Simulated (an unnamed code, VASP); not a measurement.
# Two plane-wave programs on ZnS

```xyz
8
Lattice="5.4093 0.0000 0.0000 0.0000 -5.4093 0.0000 0.0000 0.0000 -5.4093" Properties=species:S:1:pos:R:3 pbc="T T T"
Zn    0.0000   -2.7046   -2.7046
Zn    2.7046    0.0000   -2.7046
Zn    2.7046   -2.7046    0.0000
Zn    0.0000    0.0000    0.0000
S     4.0570   -4.2570   -4.0570
S     1.3523   -1.3523   -4.0570
S     1.3523   -4.0570   -1.3523
S     4.0570   -1.3523   -1.3523
```

Alike in both runs: task single point; functional LDA; k mesh 6 × 6 × 6; occupations gaussian, width 0.05 eV; no spin polarisation.

|  | VASP | unnamed code |
| --- | --- | --- |
| version | VASP 6.6.1 | unnamed code |
| potentials or method | VASP PAW LDA potentials, release 64 (Zn, S) | scalar-relativistic, plane waves, PAW |
| plane-wave cutoff (eV) | 520 | 420 |
| valence electrons in the cell | 72 | 72 |

|  | VASP | unnamed code | unnamed code less VASP |
| --- | --- | --- | --- |
| gap on the k mesh at the Fermi level (eV) | 1.82 | 1.79 | -0.031 |
| least direct gap on the mesh (eV) | 1.82 | 1.79 | -0.031 |
| pressure (GPa) | -4.1 | -4.4 | -0.22 |
| traceless stress, the component that is largest in VASP (GPa) | -0.96 | -0.94 | +0.021 |
| rms of the force components (eV/Å) | 0.397 | 0.394 | -0.0034 |

LDA's correlation is that of Perdew and Zunger in VASP and of Perdew and Wang (1992) in the unnamed code. Atom by atom the forces differ by 0.004 eV/Å (rms over components).

How long it took:

|  | VASP | unnamed code |
| --- | --- | --- |
| wall time | not given | 17 s |
| run on | 1 core | 2 threads |
| processor | Intel Xeon 6975P-C (Granite Rapids) | Intel Xeon Platinum 8259CL (Skylake/Cascade Lake) |
| launch command | `mpirun -np 1 vasp_std > vasp.out` | `dft run input.yaml --threads 2 --pin off --max-ram 5120MiB --backend cpu --events-out ev --progress --plain --runs-dir out` |

Each time is that of a single run on a host shared with other jobs, which can slow it. A time includes anything else that the run computed. The unnamed code was a development build. These times show the scale of the cost.
